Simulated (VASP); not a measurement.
# BaZnSbF (P4/nmm) in VASP: further runs, part 3 of 3

VASP 6.6.1.

### Step 5. Single point, LDA

INCAR reads:

```
SYSTEM = BaZnSbF
PREC = Accurate
ENCUT = 520
EDIFF = 1E-6
ISMEAR = 0
SIGMA = 0.1
LREAL = .False.
LASPH = .True.
NELM = 80
ALGO = Normal
ISIF = 2
LWAVE = .False.
LCHARG = .False.
NBANDS = 44
```

KPOINTS reads:

```
regular mesh
0
Gamma
  8 8 4
  0 0 0
```

POSCAR reads:

```
BaZnSbF
1.0
    4.4750189964      0.0000000000      0.0000000000
    0.0000000000      4.4750189964      0.0000000000
    0.0000000000      0.0000000000      9.8761786740
Ba Zn Sb F
2 2 2 2
Direct
    0.0000000000      0.5000000000      0.3505011150
    0.5000000000      0.0000000000      0.6494988850
    0.5000000000      0.5000000000      0.0000000000
    0.0000000000      0.0000000000      0.0000000000
    0.5000000000      0.0000000000      0.1662578249
    0.0000000000      0.5000000000      0.8337421751
    0.5000000000      0.5000000000      0.5000000000
    0.0000000000      0.0000000000      0.5000000000
```

Potentials or basis: VASP PAW LDA potentials, release 64 (Ba_sv, Zn, Sb, F).

The run is started by

```bash
$ cat potpaw_LDA.64/Ba_sv/POTCAR potpaw_LDA.64/Zn/POTCAR potpaw_LDA.64/Sb/POTCAR potpaw_LDA.64/F/POTCAR > POTCAR
$ mpirun -np 1 vasp_std > vasp.out
```

OUTCAR:

```text
SYSTEM = BaZnSbF
   PREC = Accurate
   ENCUT = 520
   EDIFF = 1E-6
   ISMEAR = 0
   LREAL = .False.
   LASPH = .True.
   NELM = 80
   ISIF = 2

 ion  position               nearest neighbor table
   1  0.000  0.500  0.351-   7 2.68   8 2.68   8 2.68   7 2.68   5 3.65   5 3.65   5 3.65   5 3.65
                             2 4.33   2 4.33   2 4.33   2 4.33
   2  0.500  0.000  0.649-   7 2.68   8 2.68   7 2.68   8 2.68   6 3.65   6 3.65   6 3.65   6 3.65
                             1 4.33   1 4.33   1 4.33   1 4.33
   3  0.500  0.500  0.000-   5 2.78   6 2.78   5 2.78   6 2.78
   4  0.000  0.000  0.000-   5 2.78   6 2.78   6 2.78   5 2.78
   5  0.500  0.000  0.166-   3 2.78   4 2.78   3 2.78   4 2.78   1 3.65   1 3.65   1 3.65   1 3.65

   6  0.000  0.500  0.834-   3 2.78   4 2.78   4 2.78   3 2.78   2 3.65   2 3.65   2 3.65   2 3.65

   7  0.500  0.500  0.500-   1 2.68   2 2.68   2 2.68   1 2.68
   8  0.000  0.000  0.500-   1 2.68   2 2.68   1 2.68   2 2.68

  LATTYP: Found a simple tetragonal cell.
 ALAT       =     4.4750189964
 C/A-ratio  =     2.2069579329

  Lattice vectors:

 A1 = (   4.4750189964,   0.0000000000,   0.0000000000)
 A2 = (   0.0000000000,   4.4750189964,   0.0000000000)
 A3 = (   0.0000000000,   0.0000000000,   9.8761786740)

Analysis of symmetry for initial positions (statically):
=====================================================================
 Subroutine PRICEL returns:
 Original cell was already a primitive cell.

 Routine SETGRP: Setting up the symmetry group for a
 simple tetragonal supercell.

 Subroutine GETGRP returns: Found 16 space group operations
 (whereof  8 operations were pure point group operations)
 out of a pool of 16 trial point group operations.

The static configuration has the point symmetry D_2d.
 The point group associated with its full space group is D_4h.

Analysis of symmetry for dynamics (positions and initial velocities):
=====================================================================
 Subroutine PRICEL returns:
 Original cell was already a primitive cell.

 Routine SETGRP: Setting up the symmetry group for a
 simple tetragonal supercell.
[... 141 lines left out ...]
  Thomas-Fermi vector in A             =   2.283563
   LORBIT       =      0    0 simple, 1 ext, 2 COOP (PROOUT), +10 PAW based schemes
   GGA     = CA    functional components
   LHFCALC =     F    Hartree Fock is set to
   AEXX    =    0.0000 exact exchange contribution
   IVDW    =     0    specifies the selected vdW correction
   LEPSILON=     F    determine dielectric tensor
   LRPA    =     F    only Hartree local field effects (RPA)
 non-spin polarized calculation
 Gauss-broadening in eV      SIGMA  =   0.10
  energy-cutoff  :      520.00
  volume of cell :      197.78
 maximum number of plane-waves:      5380
 NGX is ok and might be reduce to    36

 number of electron      68.0000021 magnetization

 Free energy of the ion-electron system (eV)
  ---------------------------------------------------
  ext. energy  EPLUGINS =         0.00000000
  ---------------------------------------------------
  free energy    TOTEN  =       -36.83813162 eV

  energy without entropy =      -36.83313478  energy(sigma->0) =      -36.83563320

 E-fermi :   3.6625     XC(G=0):  -9.6997

 val. band max:        3.6404590047   @ k =   0.0000   0.0000   0.0000
 cond. band min:       3.7413442908   @ k =   0.1250   0.0000   0.0000
 fundamental gap:      0.1008852861
 Fermi energy:         3.6624714972

 k-point     1 :       0.0000    0.0000    0.0000
  band No.  band energies     occupation
      1     -24.3840      2.00000
      2     -24.2390      2.00000
      3     -19.9730      2.00000
      4     -19.9188      2.00000
      5      -9.6175      2.00000
      6      -9.6175      2.00000
[... 1117 lines left out ...]
     43       8.1947      0.00000
     44       8.1980      0.00000

 [... further k-points ...]
[... 5 lines left out ...]
  --------------------------------------------------------------------------------------
  -------------------------------------------------------------------------------------
  Total       -5.1894714     -5.1894714     -4.9453158      0.0000000      0.0000000      0.0000000
  in kB      -42.0392539    -42.0392539    -40.0613799      0.0000000      0.0000000      0.0000000
  external PRESSURE =     -41.3799625 kB  Pullay stress =       0.0000000 kB

 VOLUME and BASIS-vectors are now :
 -----------------------------------------------------------------------------
  energy-cutoff  :      520.00
  volume of cell :      197.78
      direct lattice vectors                 reciprocal lattice vectors
     4.475018996  0.000000000  0.000000000     0.223462739  0.000000000  0.000000000
     0.000000000  4.475018996  0.000000000     0.000000000  0.223462739  0.000000000
     0.000000000  0.000000000  9.876178674     0.000000000  0.000000000  0.101253737

 POSITION                                       TOTAL-FORCE (eV/Angst)
 -----------------------------------------------------------------------------------
      0.00000      2.23751      3.46161        -0.000000      0.000000      0.213331
      2.23751      0.00000      6.41457         0.000000     -0.000000     -0.213331
      2.23751      2.23751      0.00000        -0.000000      0.000000      0.000000
      0.00000      0.00000      0.00000        -0.000000     -0.000000      0.000000
      2.23751      0.00000      1.64199        -0.000000     -0.000000     -0.313056
      0.00000      2.23751      8.23419        -0.000000     -0.000000      0.313056
      2.23751      2.23751      4.93809        -0.000000     -0.000000      0.000000
      0.00000      0.00000      4.93809        -0.000000      0.000000      0.000000
 -----------------------------------------------------------------------------------
    total drift:                                0.000000      0.000000      0.000000

  FREE ENERGIE OF THE ION-ELECTRON SYSTEM (eV)
  ---------------------------------------------------
  free  energy   TOTEN  =       -36.8381316163 eV

  energy  without entropy=      -36.8331347780  energy(sigma->0) =      -36.83563320
```

stdout:

```text
POSCAR found type information on POSCAR BaZnSbF
 POSCAR found :  4 types and       8 ions
 scaLAPACK will be used
 LDA part: xc-table for (Slater(with rela. corr.)+CA(PZ))
 , standard interpolation
 POSCAR, INCAR and KPOINTS ok, starting setup
 FFT: planning ... GRIDC
 FFT: planning ... GRID_SOFT
 FFT: planning ... GRID
 WAVECAR not read
 entering main loop
```

It took 6.8 min on 1 thread of Intel Xeon 8481C, shared host; peak memory 0.51 GiB.

Results:

```yaml
Free_energy: -36.8381 eV
Pressure: -4.1 GPa
Largest_force: 0.313 eV/Å
Band_gap_on_the_k_mesh: zero (bands 34 and 35 overlap by 0.01 eV)
```

Forces in eV/Å, atoms in the order of the input:
```
Ba   0.000  0.000  0.213
Ba   0.000  0.000 -0.213
Zn   0.000  0.000  0.000
Zn   0.000  0.000  0.000
Sb   0.000  0.000 -0.313
Sb   0.000  0.000  0.313
F    0.000  0.000  0.000
F    0.000  0.000  0.000
```

Caveat: the cell stands under tension; semilocal functionals underestimate gaps, and a narrow one can read as zero; spin-orbit coupling is left out, which moves the levels of the heavy elements.

### Step 6. Overview

| task | level | potentials or basis | cell | cutoff (eV) | gap on the mesh (eV) | pressure (GPa) | largest force (eV/Å) |
| --- | --- | --- | --- | --- | --- | --- | --- |
| single point | PBE | VASP PAW PBE potentials, release 64 (Ba_sv, Zn, Sb_d_GW, F) | a = 4.478, b = 4.478, c = 9.854 Å, 8 atoms, atomic positions A | 700 | none | 0.5 | 0.12 |
| relaxation of cell and atoms | PBE | VASP PAW PBE potentials, release 64 (Ba_sv, Zn, Sb, F) | relaxed from a = 4.438, b = 4.438, c = 9.779 Å, 8 atoms, atomic positions B | 600 | none | 0.0 | - |
| single point | PBE | VASP PAW PBE potentials, release 64 (Ba_sv, Zn, Sb, F) | a = 4.475, b = 4.475, c = 9.876 Å, 8 atoms, atomic positions C | 520 | none | 0.6 | 0.10 |
| single point | LDA | VASP PAW LDA potentials, release 64 (Ba_sv, Zn, Sb, F) | a = 4.475, b = 4.475, c = 9.876 Å, 8 atoms, atomic positions C | 520 | none | -4.1 | 0.31 |

Alike in all rows: no spin polarisation; k mesh 8 × 8 × 4; smearing gaussian 0.1 eV.

Caveats: semilocal functionals underestimate gaps, and a narrow one can read as zero; spin-orbit coupling is left out, which moves the levels of the heavy elements; the cell stands under tension (at least some runs).

Total energies depend on the potentials used, so only differences within one code and one set of settings carry meaning.

The gap in the log of VASP goes by the Fermi energy; the results here count the filled bands.